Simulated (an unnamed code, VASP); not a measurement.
Rb in VASP and in the unnamed code

```
Rb
1.0
    -2.80600    2.79197    2.79197
     2.80600   -2.82003    2.82003
     2.80600    2.82003   -2.82003
Rb
1
Direct
  0.00000 0.00000 0.00000
```

Change from the starting cell: strain -0.0100 x Voigt [0, 0, 0, 1, 0, 0], atoms carried along.

Alike in both runs: task single point; functional PBE; k mesh 12 × 12 × 12; occupations gaussian, width 0.15 eV; no spin polarisation.

|  | VASP | unnamed code |
| --- | --- | --- |
| version | VASP 6.6.1 | unnamed code |
| potentials or method | VASP PAW PBE potentials, release 64 (Rb_sv) | scalar-relativistic, plane waves, PAW |
| plane-wave cutoff (eV) | 520 | 420 |
| valence electrons in the cell | 9 | 9 |

```tsv
	VASP	unnamed code	unnamed code less VASP
gap on the k mesh at the Fermi level (eV)	none	none	-
pressure (GPa)	0.1	0.1	0.00
```

A gap of «none» marks a metal or a gap that the smearing closes. With one functional, cell and mesh, what is left measures potentials, basis and numerics.

Time and hardware:

|  | VASP | unnamed code |
| --- | --- | --- |
| wall time | not given | 14 s |
| run on | 1 core | 1 thread |
| processor | AMD EPYC 9R45 (Zen 5) | Arm Neoverse V1 |
| launch command | `mpirun -np 1 vasp_std > vasp.out` | `dft run input.yaml --threads 1 --pin off --max-ram 2560MiB --backend cpu --events-out ev --progress --plain --runs-dir out` |

Each run was timed once on a host shared with other jobs, which can slow it. A time includes anything else that the run computed. The unnamed code was a development build. These times show the scale of the cost.
